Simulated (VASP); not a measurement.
Set up this calculation in VASP 6.6.1, as the native input.

* Task: single point
* Functional: PBE
* Dispersion: D3(BJ)
* Potentials or basis: VASP PAW PBE potentials, release 64 (Si, Ti_sv)
* Cutoff: 520 eV
* k mesh: 2 × 2 × 2
* Occupations: fermi-dirac, width 0.02 eV
* Spin: no spin polarisation
* Dipole correction: no
* Further INCAR settings: LREAL = Auto; ALGO = Normal; EDIFF = 1e-07; NBANDS = 52

The structure of TiSi16 (a cell with a defect) lies in POSCAR:

```
TiSi16
1.0
    0.0000000000      5.4300000000      5.4300000000
    5.4300000000      0.0000000000      5.4300000000
    5.4300000000      5.4300000000      0.0000000000
Si Ti
16 1
Direct
    0.0180441068     -0.0529803867      0.0174818600
    0.1132537753      0.1147510129      0.1126732965
   -0.0274959484      0.0106668508      0.5084257827
    0.1132562615      0.1147439227      0.6593483425
   -0.0012375691      0.4880265193     -0.0018117864
    0.1417833333      0.5758249540      0.1412076427
   -0.0012347145      0.4880197974      0.5150479742
    0.1132876611      0.6376488029      0.6245423573
    0.5090108656      0.0107206262     -0.0281088398
    0.6599284530      0.1148074586      0.1126441068
    0.5090139963      0.0107147330      0.5084027624
    0.6082167587      0.1766112339      0.6075966851
    0.5156070902      0.4880776243     -0.0018302947
    0.6251185083      0.6376980663      0.1126831492
    0.4837701657      0.5499079190      0.4831716390
    0.6251210866      0.6376923573      0.6245240331
    0.2839067219      1.1494774401      0.2833212707
```

One way to write it, as run:

INCAR

```
SYSTEM = TiSi16
ALGO = Normal ; EDIFF = 1E-7
ENCUT = 520 ; GGA = PE
ISIF = 2 ; ISMEAR = -1
IVDW = 12 ; LASPH = .TRUE.
LCHARG = .FALSE. ; LREAL = Auto
LWAVE = .FALSE. ; NBANDS = 52
NELM = 60 ; PREC = Accurate
SIGMA = 0.02
```

KPOINTS

```
k-points
0
G
  2 2 2
  0 0 0
```

Potentials or basis: VASP PAW PBE potentials, release 64 (Si, Ti_sv).

Run with:

```sh
$ cat potpaw_PBE.64/Si/POTCAR potpaw_PBE.64/Ti_sv/POTCAR > POTCAR
$ mpirun -np 1 vasp_std > vasp.out
```

Results of the run:

```json
{"Pressure": "1.3 GPa", "Largest force": "1.920 eV/Å", "Band gap on the k mesh": "zero (bands 38 and 39 overlap by 0.33 eV)", "Dispersion energy per atom": "-0.343 eV"}
```

Caveat: the k points lie up to 0.50 Å⁻¹ apart.

Run time: 2.9 min on 1 thread of AMD EPYC 9R45 96-Core Processor (Zen 5), with other jobs on the host, peak memory 0.44 GiB.
